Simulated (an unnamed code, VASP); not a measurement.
## Two plane-wave programs on BN

```xyz
2
Lattice="0.0000 1.8048 1.7507 1.8048 0.0000 1.7507 1.8048 1.8048 0.0000" Properties=species:S:1:pos:R:3 pbc="T T T"
B     0.0000    0.0000    0.0000
N     0.9024    0.9024    0.8753
```

Change from the starting cell: uniaxial_z strain -3.0%.

Alike in both runs: task single point; functional HSE06; k mesh 8 × 8 × 8; no spin polarisation.

|  | VASP | unnamed code |
| --- | --- | --- |
| version | VASP 6.6.1 | unnamed code |
| potentials or method | VASP PAW PBE potentials, release 64 (B, N) | plane waves, PAW |
| plane-wave cutoff (eV) | 520 | 420 |
| occupations | gaussian, width 0.01 eV | fixed |
| valence electrons in the cell | 8 | 8 |

The unnamed code gave:

* gap on the k mesh at the Fermi level (eV): 5.27
* pressure (GPa): 8.1
* traceless stress, the component that is largest in VASP (GPa): 12.95

Q: What did VASP give for the same quantities?

A: gap on the k mesh at the Fermi level (eV): 5.26; pressure (GPa): 8.6; traceless stress, the component that is largest in VASP (GPa): 12.94.

The unnamed code's warnings: stress exchange threshold loose, stress scf threshold loose.

Time and hardware:

- unnamed code: 17 s of wall time on 1 NVIDIA H100 GPU, with 2 threads of an AMD EPYC 7R13 (Zen 3).

Each run was timed once on a host shared with other jobs, which can slow it. A run may also have computed things that aren't shown. The unnamed code was a development build.
